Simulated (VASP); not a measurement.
# Si5Ge (P3m1) in VASP: a series of runs

Aim: see how the results for Si5Ge move with the level of theory and the settings. Levels: PBE, PBE-based screened hybrid. Tasks: single point.

Everything below comes from runs of VASP 6.6.1. Logs are shortened: lines on timing, memory, paths and dates and some standing lists are left out, and cuts for length are marked.

**1. The cell of the first run**

Symmetry: P3m1, No. 156, trigonal system. Conventional cell: a = 3.873 Å, b = 3.873 Å, c = 9.485 Å, α = 90.00°, β = 90.00°, γ = 120.00°. Si (site symmetry 3m) has 3 Si at 2.37 Å and 1 Ge at 2.40 Å within 3.1 Å. Within 3.1 Å of Si (site symmetry 3m) lie 4 Si at 2.36 to 2.37 Å. Si (site symmetry 3m) has 1 Si at 2.35 Å and 3 Ge at 2.38 Å within 3.1 Å. Within 3.1 Å of Si (site symmetry 3m) lie 4 Si at 2.36 to 2.37 Å. Within 3.1 Å of Si (site symmetry 3m) lie 4 Si at 2.35 to 2.37 Å. Ge (site symmetry 3m) has 4 Si at 2.38 to 2.40 Å within 3.1 Å.

**2. Single point, PBE**

File INCAR:

```
SYSTEM = Si5Ge
ALGO = Normal
EDIFF = 1E-7
ENCUT = 520
GGA = PE
ISIF = 2
ISMEAR = 0
LASPH = .True.
LCHARG = .False.
LREAL = .False.
LWAVE = .False.
NBANDS = 26
NELM = 60
PREC = Accurate
SIGMA = 0.01
```

File KPOINTS:

```
k-points
0
Gamma
  6 6 2
  0 0 0
```

File POSCAR:

```
Si5Ge
1.0
    3.8731228747      0.0000000000      0.0000000000
   -1.9365614373      3.3542228015      0.0000000000
    0.0000000000      0.0000000000      9.4848246374
Si Ge
5 1
Direct
    0.0000000000      0.0000000000     -0.0032504489
    0.6666666667      0.3333333333      0.6665279476
    0.3333333333      0.6666666667      0.3366787532
    0.6666666667      0.3333333333      0.9153029420
    0.3333333333      0.6666666667      0.5846298178
    0.0000000000      0.0000000000      0.2501109882
```

Potentials or basis: VASP PAW PBE potentials, release 64 (Si, Ge_d).

The run is started by

```console
$ cat potpaw_PBE.64/Si/POTCAR potpaw_PBE.64/Ge_d/POTCAR > POTCAR
$ mpirun -np 1 vasp_std > vasp.out
```

OUTCAR:

```text
SYSTEM = Si5Ge
   EDIFF = 1E-7
   ENCUT = 520
   GGA = PE
   ISIF = 2
   ISMEAR = 0
   LASPH = .True.
   LREAL = .False.
   NELM = 60
   PREC = Accurate

 ion  position               nearest neighbor table
   1  0.000  0.000  0.997-   4 2.37   4 2.37   4 2.37   6 2.40
   2  0.667  0.333  0.667-   4 2.36   5 2.37   5 2.37   5 2.37
   3  0.333  0.667  0.337-   5 2.35   6 2.38   6 2.38   6 2.38
   4  0.667  0.333  0.915-   2 2.36   1 2.37   1 2.37   1 2.37
   5  0.333  0.667  0.585-   3 2.35   2 2.37   2 2.37   2 2.37
   6  0.000  0.000  0.250-   3 2.38   3 2.38   3 2.38   1 2.40

  LATTYP: Found a hexagonal cell.
 ALAT       =     3.8731228747
 C/A-ratio  =     2.4488829671

  Lattice vectors:

 A1 = (   3.8731228747,   0.0000000000,   0.0000000000)
 A2 = (  -1.9365614373,   3.3542228015,   0.0000000000)
 A3 = (   0.0000000000,   0.0000000000,   9.4848246374)

Analysis of symmetry for initial positions (statically):
=====================================================================
 Subroutine PRICEL returns:
 Original cell was already a primitive cell.

 Routine SETGRP: Setting up the symmetry group for a
 hexagonal supercell.

 Subroutine GETGRP returns: Found  6 space group operations
 (whereof  6 operations were pure point group operations)
 out of a pool of 24 trial point group operations.

The static configuration has the point symmetry C_3v.

Analysis of symmetry for dynamics (positions and initial velocities):
=====================================================================
 Subroutine PRICEL returns:
 Original cell was already a primitive cell.

 Routine SETGRP: Setting up the symmetry group for a
 hexagonal supercell.

 Subroutine GETGRP returns: Found  6 space group operations
 (whereof  6 operations were pure point group operations)
 out of a pool of 24 trial point group operations.

The dynamic configuration has the point symmetry C_3v.

 Subroutine INISYM returns: Found  6 space group operations
 (whereof  6 operations are pure point group operations),
 and found     1 'primitive' translations

----------------------------------------------------------------------------------------

                                     Primitive cell

  volume of cell :     123.2204

  direct lattice vectors                    reciprocal lattice vectors
     3.873122875  0.000000000  0.000000000     0.258189588  0.149065828  0.000000000
    -1.936561437  3.354222802  0.000000000     0.000000000  0.298131656  0.000000000
     0.000000000  0.000000000  9.484824637     0.000000000  0.000000000  0.105431575

  length of vectors
     3.873122875  3.873122875  9.484824637     0.298131656  0.298131656  0.105431575

  position of ions in fractional coordinates (direct lattice)
     0.000000000  0.000000000  0.996749551
     0.666666667  0.333333333  0.666527948
     0.333333333  0.666666667  0.336678753
     0.666666667  0.333333333  0.915302942
     0.333333333  0.666666667  0.584629818
     0.000000000  0.000000000  0.250110988

  ion indices of the primitive-cell ions
   primitive index   ion index
                 1           1
                 2           2
                 3           3
                 4           4
                 5           5
                 6           6

----------------------------------------------------------------------------------------

 KPOINTS: k-points

Automatic generation of k-mesh.
 Grid dimensions read from file:
 generate k-points for:    6    6    2

 Generating k-lattice:

  Cartesian coordinates                     Fractional coordinates (reciprocal lattice)
     0.043031598  0.024844305  0.000000000     0.166666667  0.000000000  0.000000000
     0.000000000  0.049688609  0.000000000     0.000000000  0.166666667  0.000000000
     0.000000000  0.000000000  0.052715787     0.000000000  0.000000000  0.500000000

  Length of vectors
     0.049688609  0.049688609  0.052715787

  Shift w.r.t. Gamma in fractional coordinates (k-lattice)
     0.000000000  0.000000000  0.000000000

 Subroutine IBZKPT returns following result:
 ===========================================

 Found     14 irreducible k-points:

 Following reciprocal coordinates:
            Coordinates               Weight
  0.000000  0.000000  0.000000      1.000000
  0.166667  0.000000  0.000000      6.000000
  0.333333  0.000000  0.000000      6.000000
  0.500000  0.000000  0.000000      3.000000
  0.166667  0.166667  0.000000      6.000000
  0.333333  0.166667  0.000000     12.000000
  0.333333  0.333333  0.000000      2.000000
  0.000000  0.000000  0.500000      1.000000
  0.166667  0.000000  0.500000      6.000000
  0.333333  0.000000  0.500000      6.000000
  0.500000  0.000000  0.500000      3.000000
  0.166667  0.166667  0.500000      6.000000
  0.333333  0.166667  0.500000     12.000000
  0.333333  0.333333  0.500000      2.000000
   k-points           NKPTS =     14   k-points in BZ     NKDIM =     14   number of bands    NBANDS=     26
   number of dos      NEDOS =    301   number of ions     NIONS =      6
   total plane-waves  NPLWV =  64800
   dimension x,y,z NGX =    30 NGY =   30 NGZ =   72
   dimension x,y,z NGXF=    60 NGYF=   60 NGZF=  144
   ions per type =               5   1
   NGX,Y,Z   is equivalent  to a cutoff of  12.88, 12.88, 12.62 a.u.
   NGXF,Y,Z  is equivalent  to a cutoff of  25.75, 25.75, 25.24 a.u.
 SYSTEM =  Si5Ge
   PREC   = accura    normal or accurate (medium, high low for compatibility)
   ISTART =      0    job   : 0-new  1-cont  2-samecut
   ICHARG =      2    charge: 1-file 2-atom 10-const
   ISPIN  =      1    spin polarized calculation?
   LNONCOLLINEAR =      F non collinear calculations
   LSORBIT =      F    spin-orbit coupling
   LASPH  =      T    aspherical Exc in radial PAW
   ENCUT  =  520.0 eV  38.22 Ry    6.18 a.u.   7.20  7.20 17.64*2*pi/ulx,y,z
   NELM   =     60;   NELMIN=  2; NELMDL= -5     # of ELM steps
   EDIFF  = 0.1E-06   stopping-criterion for ELM
   LREAL  =      F    real-space projection
   EDIFFG = 0.1E-05   stopping-criterion for IOM
   NSW    =      0    number of steps for IOM
   IBRION =     -1    ionic relax: 0-MD 1-quasi-New 2-CG
   NFREE  =      0    steps in history (QN), initial steepest desc. (CG)
   ISIF   =      2    stress and relaxation
   ISYM   =      2    0-nonsym 1-usesym 2-fastsym
   POTIM  = 0.5000    time-step for ionic-motion
   TEBEG  =    0.0;   TEEND  =   0.0 temperature during run
   PSTRESS=    0.0 pullay stress
   NELECT =      34.0000    total number of electrons
   NUPDOWN=      -1.0000    fix difference up-down
   EMIN   =  10.00;   EMAX   =-10.00  energy-range for DOS
   EFERMI =   0.00;   METHOD = LEGACY
   ISMEAR =     0;   SIGMA  =   0.01  broadening in eV -4-tet -1-fermi 0-gaus
   EFERMI_NEDOS =   21; number of points for ismear=-14 and -15
   IALGO  =     38    algorithm
   IMIX   =      4    mixing-type and parameters
     AMIX     =   0.40;   BMIX     =  1.00
     AMIX_MAG =   1.60;   BMIX_MAG =  1.00
  volume/ion in A,a.u.               =      20.54       138.59
  Fermi-wavevector in a.u.,A,eV,Ry     =   1.065795  2.014060 15.455113  1.135919
  Thomas-Fermi vector in A             =   2.201358
   LORBIT       =      0    0 simple, 1 ext, 2 COOP (PROOUT), +10 PAW based schemes
   GGA     = PE    functional components
   LHFCALC =     F    Hartree Fock is set to
   AEXX    =    0.0000 exact exchange contribution
   IVDW    =     0    specifies the selected vdW correction
   LEPSILON=     F    determine dielectric tensor
   LRPA    =     F    only Hartree local field effects (RPA)
 non-spin polarized calculation
 Gauss-broadening in eV      SIGMA  =   0.01
  energy-cutoff  :      520.00
  volume of cell :      123.22
 maximum number of plane-waves:      3375
 NGX is ok and might be reduce to    30
   NGX = 15   NGY = 15   NGZ = 35

 number of electron      33.9999999 magnetization

 Free energy of the ion-electron system (eV)
  ---------------------------------------------------
  ext. energy  EPLUGINS =         0.00000000
  ---------------------------------------------------
  free energy    TOTEN  =       -31.52754131 eV

  energy without entropy =      -31.52754131  energy(sigma->0) =      -31.52754131

 E-fermi :   5.7714     XC(G=0):  -9.4891

 val. band max:        5.6646332511   @ k =   0.0000   0.0000   0.0000
 cond. band min:       6.3126130689   @ k =   0.5000   0.0000   0.0000
 fundamental gap:      0.6479798179
 Fermi energy:         5.7713670547

 k-point     1 :       0.0000    0.0000    0.0000
  band No.  band energies     occupation
      1     -18.5159      2.00000
      2     -18.5103      2.00000
      3     -18.5103      2.00000
      4     -18.4838      2.00000
      5     -18.4838      2.00000
      6      -6.4694      2.00000
[... 18 lines left out ...]
     25       9.0005      0.00000
     26       9.3849      0.00000

 k-point     2 :       0.1667    0.0000    0.0000
  band No.  band energies     occupation
      1     -18.5150      2.00000
      2     -18.5106      2.00000
      3     -18.5087      2.00000
      4     -18.4844      2.00000
      5     -18.4830      2.00000
      6      -6.1528      2.00000
[... 18 lines left out ...]
     25       9.8986      0.00000
     26      10.3305      0.00000

 k-point     3 :       0.3333    0.0000    0.0000
  band No.  band energies     occupation
      1     -18.5154      2.00000
      2     -18.5090      2.00000
      3     -18.5058      2.00000
      4     -18.4856      2.00000
      5     -18.4811      2.00000
      6      -5.2452      2.00000
[... 282 lines left out ...]
 k-point    13 :       0.3333    0.1667    0.5000
  band No.  band energies     occupation
      1     -18.5141      2.00000
      2     -18.5087      2.00000
      3     -18.5054      2.00000
      4     -18.4852      2.00000
      5     -18.4810      2.00000
      6      -4.2817      2.00000
[... 18 lines left out ...]
     25      10.7838      0.00000
     26      11.2299      0.00000

 k-point    14 :       0.3333    0.3333    0.5000
  band No.  band energies     occupation
      1     -18.5118      2.00000
      2     -18.5089      2.00000
      3     -18.5064      2.00000
      4     -18.4833      2.00000
      5     -18.4830      2.00000
      6      -3.5520      2.00000
[... 18 lines left out ...]
     25      11.6136      0.00000
     26      11.8754      0.00000

------------------------ aborting loop because EDIFF is reached ----------------------------------------

  FORCE on cell =-STRESS in cart. coord.  units (eV):
  Direction    XX          YY          ZZ          XY          YZ          ZX
  --------------------------------------------------------------------------------------
  -------------------------------------------------------------------------------------
  Total        1.3172023      1.3172023      1.0160505      0.0000000     -0.0000000      0.0000000
  in kB       17.1269718     17.1269718     13.2112340      0.0000000     -0.0000000      0.0000000
  external PRESSURE =      15.8217259 kB  Pullay stress =       0.0000000 kB

 VOLUME and BASIS-vectors are now :
 -----------------------------------------------------------------------------
  energy-cutoff  :      520.00
  volume of cell :      123.22
      direct lattice vectors                 reciprocal lattice vectors
     3.873122875  0.000000000  0.000000000     0.258189588  0.149065828  0.000000000
    -1.936561437  3.354222802  0.000000000     0.000000000  0.298131656  0.000000000
     0.000000000  0.000000000  9.484824637     0.000000000  0.000000000  0.105431575

 POSITION                                       TOTAL-FORCE (eV/Angst)
 -----------------------------------------------------------------------------------
      0.00000      0.00000      9.45399         0.000000     -0.000000     -0.077728
      1.93656      1.11807      6.32190         0.000000      0.000000     -0.005623
     -0.00000      2.23615      3.19334         0.000000     -0.000000      0.078481
      1.93656      1.11807      8.68149         0.000000     -0.000000     -0.003569
     -0.00000      2.23615      5.54511         0.000000     -0.000000      0.010856
      0.00000      0.00000      2.37226        -0.000000     -0.000000     -0.002418
 -----------------------------------------------------------------------------------
    total drift:                                0.000000     -0.000000     -0.000334

  FREE ENERGIE OF THE ION-ELECTRON SYSTEM (eV)
  ---------------------------------------------------
  free  energy   TOTEN  =       -31.5275413068 eV

  energy  without entropy=      -31.5275413068  energy(sigma->0) =      -31.52754131
```

Run time: 38 s. Hardware: 1 thread of Intel Xeon Platinum 8488C (Sapphire Rapids), shared host; peak memory 0.24 GiB.

Results:

```
Free energy            : -31.5275 eV
Pressure               : 1.6 GPa
Largest force          : 0.078 eV/Å
Band gap on the k mesh : 0.65 eV, indirect (least direct gap 1.47 eV)
```

Forces in eV/Å, atoms in the order of the input:
```
Si   0.000  0.000 -0.078
Si   0.000  0.000 -0.006
Si   0.000  0.000  0.078
Si   0.000  0.000 -0.004
Si   0.000  0.000  0.011
Ge   0.000  0.000 -0.002
```

A k mesh can miss the band edges.

**3. Single point, PBE-based screened hybrid**

POSCAR is that of step 2.

File INCAR.step1:

```
SYSTEM = Si5Ge
  PREC = Accurate
  ENCUT = 520
  EDIFF = 1E-5
  ISMEAR = 0
  SIGMA = 0.01
  LREAL = .False.
  LASPH = .True.
  NELM = 100
  ALGO = Normal
  ISIF = 2
  LWAVE = .True.
  LCHARG = .False.
  NBANDS = 26
  GGA = PE
  LUSENCCL = .False.
```

File INCAR.step2:

```
SYSTEM = Si5Ge
  PREC = Accurate
  ENCUT = 520
  EDIFF = 1E-6
  ISMEAR = 0
  SIGMA = 0.01
  LREAL = .False.
  LASPH = .True.
  NELM = 100
  ALGO = Normal
  ISIF = 2
  LWAVE = .False.
  LCHARG = .False.
  GGA = PE
  LHFCALC = .True.
  AEXX = 0.1
  HFSCREEN = 0.2078
  PRECFOCK = Fast
  NBANDS = 26
  ISTART = 1
  LUSENCCL = .False.
```

File KPOINTS:

```
regular mesh
0
Gamma
  6 6 2
  0 0 0
```

Potentials or basis: VASP PAW PBE potentials, release 64 (Si, Ge_d).

The run is started by

```console
$ cat potpaw_PBE.64/Si/POTCAR potpaw_PBE.64/Ge_d/POTCAR > POTCAR
$ cp INCAR.step1 INCAR
$ mpirun -np 1 vasp_std > vasp.out
$ cp INCAR.step2 INCAR
$ mpirun -np 1 vasp_std > vasp.out
```

OUTCAR:

```text
SYSTEM = Si5Ge
   PREC = Accurate
   ENCUT = 520
   EDIFF = 1E-6
   ISMEAR = 0
   LREAL = .False.
   LASPH = .True.
   NELM = 100
   ISIF = 2
   GGA = PE
   LHFCALC = .True.
   AEXX = 0.1
   HFSCREEN = 0.2078
   PRECFOCK = Fast
   ISTART = 1

 ion  position               nearest neighbor table
   1  0.000  0.000  0.997-   4 2.37   4 2.37   4 2.37   6 2.40
[... 613 lines left out ...]
  --------------------------------------------------------------------------------------
  -------------------------------------------------------------------------------------
  Total        0.7228148      0.7228148      0.4442545      0.0000000      0.0000000      0.0000000
  in kB        9.3984259      9.3984259      5.7764358      0.0000000      0.0000000      0.0000000
  external PRESSURE =       8.1910959 kB  Pullay stress =       0.0000000 kB

 VOLUME and BASIS-vectors are now :
 -----------------------------------------------------------------------------
  energy-cutoff  :      520.00
  volume of cell :      123.22
      direct lattice vectors                 reciprocal lattice vectors
     3.873122875  0.000000000  0.000000000     0.258189588  0.149065828 -0.000000000
    -1.936561437  3.354222802  0.000000000     0.000000000  0.298131656  0.000000000
     0.000000000  0.000000000  9.484824637     0.000000000 -0.000000000  0.105431575

 POSITION                                       TOTAL-FORCE (eV/Angst)
 -----------------------------------------------------------------------------------
      0.00000      0.00000      9.45399         0.000000     -0.000000     -0.061535
      1.93656      1.11807      6.32190         0.000000     -0.000000     -0.003776
     -0.00000      2.23615      3.19334         0.000000     -0.000000      0.060310
      1.93656      1.11807      8.68149         0.000000      0.000000     -0.005734
     -0.00000      2.23615      5.54511         0.000000      0.000000      0.010345
      0.00000      0.00000      2.37226        -0.000000      0.000000      0.000390
 -----------------------------------------------------------------------------------
    total drift:                               -0.000012      0.000003     -0.000339

  FREE ENERGIE OF THE ION-ELECTRON SYSTEM (eV)
  ---------------------------------------------------
  free  energy   TOTEN  =       -33.5365605011 eV

  energy  without entropy=      -33.5365605011  energy(sigma->0) =      -33.53656050
```

OUTCAR.step1:

```text
SYSTEM = Si5Ge
   PREC = Accurate
   ENCUT = 520
   EDIFF = 1E-5
   ISMEAR = 0
   LREAL = .False.
[... 632 lines left out ...]
      1.93656      1.11807      8.68149         0.000000      0.000000     -0.003681
     -0.00000      2.23615      5.54511        -0.000000     -0.000000      0.010876
      0.00000      0.00000      2.37226        -0.000000      0.000000     -0.002207
 -----------------------------------------------------------------------------------
    total drift:                                0.000000     -0.000000     -0.000362

  FREE ENERGIE OF THE ION-ELECTRON SYSTEM (eV)
  ---------------------------------------------------
  free  energy   TOTEN  =       -31.5275400876 eV

  energy  without entropy=      -31.5275400876  energy(sigma->0) =      -31.52754009
```

OSZICAR.step1:

```text
N       E                     dE             d eps       ncg     rms          rms(c)
DAV:   1     0.188027991910E+03    0.18803E+03   -0.14392E+04   890   0.180E+03
DAV:   2    -0.377995435651E+01   -0.19181E+03   -0.17928E+03   784   0.476E+02
DAV:   3    -0.308839359750E+02   -0.27104E+02   -0.26393E+02   908   0.105E+02
DAV:   4    -0.319835932532E+02   -0.10997E+01   -0.10965E+01   908   0.224E+01
DAV:   5    -0.320115838011E+02   -0.27991E-01   -0.27978E-01   972   0.399E+00    0.794E+00
DAV:   6    -0.316768716204E+02    0.33471E+00   -0.16063E-01   906   0.207E+00    0.482E+00
DAV:   7    -0.315232220577E+02    0.15365E+00   -0.33310E-01   794   0.269E+00    0.293E-01
DAV:   8    -0.315260544864E+02   -0.28324E-02   -0.23325E-02   914   0.116E+00    0.175E-01
DAV:   9    -0.315273141187E+02   -0.12596E-02   -0.23574E-03   820   0.239E-01    0.919E-02
DAV:  10    -0.315274261683E+02   -0.11205E-03   -0.11299E-04   972   0.644E-02    0.517E-02
DAV:  11    -0.315275393404E+02   -0.11317E-03   -0.14128E-04   792   0.586E-02    0.132E-02
DAV:  12    -0.315275400876E+02   -0.74727E-06   -0.52167E-06   588   0.193E-02
   1 F= -.31527540E+02 E0= -.31527540E+02  d E =-.558548E-62
```

Run time: 28 min. Hardware: 1 × NVIDIA H100 80GB with 1 thread of AMD EPYC 7R13 (Zen 3), shared host; peak memory 1.3 GiB.

What came out:

```yaml
Free_energy: -33.5366 eV
Pressure: 0.8 GPa
Largest_force: 0.062 eV/Å
Band_gap_on_the_k_mesh: 0.87 eV, indirect (least direct gap 1.75 eV)
```

Forces in eV/Å, atoms in the order of the input:
```
Si   0.000  0.000 -0.062
Si   0.000  0.000 -0.004
Si   0.000  0.000  0.060
Si   0.000  0.000 -0.006
Si   0.000  0.000  0.010
Ge   0.000  0.000  0.000
```

Caveat: the PAW data sets were made with another functional, which shifts forces and pressure a little. A k mesh can miss the band edges.
